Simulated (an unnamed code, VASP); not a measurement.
## Two plane-wave programs on Ta16Si

The input INCAR:

```
ALGO     = Normal         # electronic algorithm
EDIFF    = 1E-6           # SCF threshold, eV
ENCUT    = 400            # plane-wave cutoff, eV
GGA      = PS             # functional
GGA_COMPAT= False        
ISIF     = 2              # what is computed and relaxed
ISMEAR   = 1              # smearing method
LASPH    = True           # aspherical terms in the spheres
LCHARG   = False          # write CHGCAR
LREAL    = False          # projectors in reciprocal space
LWAVE    = False          # write WAVECAR
NBANDS   = 104            # bands
NELM     = 120            # most SCF steps
PREC     = Accurate       # precision mode
SIGMA    = 0.1            # smearing width, eV
```

KPOINTS

```
k-points
0
Gamma
  3 3 3
```

POSCAR

```
Ta16Si
1.0
    6.6414755500      0.0000000000      0.0000000000
    0.0000000000      6.6414755500      0.0000000000
    0.0000000000      0.0000000000      6.6414755500
Ta Si
16 1
Direct
   -0.0003545800      0.0045625300     -0.0041064000
    0.2502912900      0.2330592200      0.2418140800
   -0.0015299800     -0.0048995300      0.5008792800
    0.2503594600      0.2293856200      0.7711666700
   -0.0015451900      0.4995323400      0.0054122700
    0.2503084600      0.7562364400      0.2442659900
    0.0702508200      0.4851581800      0.5153889300
    0.2503101900      0.7587376300      0.7674348300
    0.5009730800      0.0045633800     -0.0040790500
    0.7503329400      0.2369430500      0.2410202800
    0.5021221700     -0.0049165000      0.5008821800
    0.7503172300      0.2519513600      0.7485684200
    0.5021242000      0.4995562100      0.0054397000
    0.7502911200      0.7801600700      0.2202171600
    0.4303390200      0.4851256000      0.5154779500
    0.7503215500      0.7594862500      0.7633988600
    0.7502809400      0.5316802100      0.4686933000
```

Input for the unnamed code:

```yaml
crystal:
  lattice:
    - [6.64147555, 0.0, 0.0]
    - [0.0, 6.64147555, 0.0]
    - [0.0, 0.0, 6.64147555]
  atoms:
    - { symbol: Ta, position: [-0.00035458, 0.00456253, -0.0041064] }
    - { symbol: Ta, position: [0.25029129, 0.23305922, 0.24181408] }
    - { symbol: Ta, position: [-0.00152998, -0.00489953, 0.50087928] }
    - { symbol: Ta, position: [0.25035946, 0.22938562, 0.77116667] }
    - { symbol: Ta, position: [-0.00154519, 0.49953234, 0.00541227] }
    - { symbol: Ta, position: [0.25030846, 0.75623644, 0.24426599] }
    - { symbol: Ta, position: [0.07025082, 0.48515818, 0.51538893] }
    - { symbol: Ta, position: [0.25031019, 0.75873763, 0.76743483] }
    - { symbol: Ta, position: [0.50097308, 0.00456338, -0.00407905] }
    - { symbol: Ta, position: [0.75033294, 0.23694305, 0.24102028] }
    - { symbol: Ta, position: [0.50212217, -0.0049165, 0.50088218] }
    - { symbol: Ta, position: [0.75031723, 0.25195136, 0.74856842] }
    - { symbol: Ta, position: [0.5021242, 0.49955621, 0.0054397] }
    - { symbol: Ta, position: [0.75029112, 0.78016007, 0.22021716] }
    - { symbol: Ta, position: [0.43033902, 0.4851256, 0.51547795] }
    - { symbol: Ta, position: [0.75032155, 0.75948625, 0.76339886] }
    - { symbol: Si, position: [0.75028094, 0.53168021, 0.4686933] }
basis:
  ecutwfc: 420
  xc_grid: 2
hamiltonian:
  xc: pbesol
  pseudopotentials: { kind: paw, paw: { folder: soft_1 } }
kpoints:
  mp_grid: { grid: [3, 3, 3] }
scf:
  occupations: { method: methfessel_paxton, width: 0.1 }
  max_iter: 190
output:
  forces: true
  eigenvalues: true
checkpoint:
  write: "../q0.start.pbesol.run"
  compress: false
  write_wavefunctions: false
  write_every: 100000
```

Alike in both runs: task single point; functional PBEsol; k mesh 3 × 3 × 3; occupations methfessel-paxton of order 1, width 0.1 eV; no spin polarisation.

|  | VASP | unnamed code |
| --- | --- | --- |
| version | VASP 6.6.1 | unnamed code |
| potentials or method | VASP PAW PBE potentials, release 64 (Ta_pv, Si) | plane-wave PAW DFT |
| plane-wave cutoff (eV) | 400 | 420 |
| valence electrons in the cell | 180 | 212 |

|  | VASP | unnamed code | unnamed code less VASP |
| --- | --- | --- | --- |
| rms of the force components (eV/Å) | 0.048 | 0.056 | +0.0085 |

VASP's potentials were made for PBE, not for PBEsol, and the unnamed code warns of the same on its side. Atom by atom the forces differ by 0.011 eV/Å (rms over components). VASP's potentials hold 180 valence electrons a cell and the unnamed code's 212, so a difference there can come from the potentials and not from the codes.

Spin-orbit coupling is off throughout.

Run times:

|  | unnamed code | VASP |
| --- | --- | --- |
| wall time | 13 s | not given |
| run on | 2 threads | 1 core |
| processor | AMD EPYC 7R13 (Zen 3) | virtual AMD Turin |
| GPUs | 1 NVIDIA H100 GPU | none |
| launch command | not recorded | `mpirun -np 1 vasp_std > vasp.out` |

Each time is that of a single run on a host shared with other jobs, which can slow it. A time includes anything else that the run computed. The unnamed code was a development build. These times show the scale of the cost.
